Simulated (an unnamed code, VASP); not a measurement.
# Two plane-wave programs on ZnO

```
CELL_PARAMETERS angstrom
3.26950 0.00000 0.00000
-1.63475 2.83147 0.00000
0.00000 0.00000 5.20700
ATOMIC_POSITIONS crystal
Zn 0.33333 0.66667 0.99971
Zn 0.66667 0.33333 0.49971
O 0.33333 0.66667 0.38229
O 0.66667 0.33333 0.88229
```

Alike in both runs: functional PBE; k mesh 8 × 8 × 5; occupations gaussian, width 0.05 eV; no spin polarisation.

The unnamed code relaxed the structure, and its values are those at the end. VASP's run is a single point on that final structure, the one shown.

|  | VASP | unnamed code |
| --- | --- | --- |
| version | VASP 6.6.1 | unnamed code |
| potentials or method | VASP PAW PBE potentials, release 64 (Zn, O) | scalar-relativistic, plane waves, PAW |
| plane-wave cutoff (eV) | 520 | 420 |
| valence electrons in the cell | 36 | 36 |

The unnamed code gave:

- pressure (GPa): 3.0

Problem. Estimate VASP's values.

Solution. Pressure (GPa): 4.0.

The unnamed code's warnings: stress scf threshold loose.

Cost of the runs:

|  | unnamed code | VASP |
| --- | --- | --- |
| wall time | 3.8 s | not given |
| run on | 4 threads | 1 core |
| processor | Arm Neoverse N1 | Intel Xeon Platinum 8259CL (Skylake/Cascade Lake) |
| launch command | `dft run input.yaml --threads 4 --pin off --max-ram 10240MiB --backend cpu --events-out ev --progress --plain --runs-dir out` | `mpirun -np 1 vasp_std > vasp.out` |

Each run was timed once on a shared host, so it is rough. The unnamed code's time covers its whole relaxation, of 3 steps. The unnamed code was a development build.
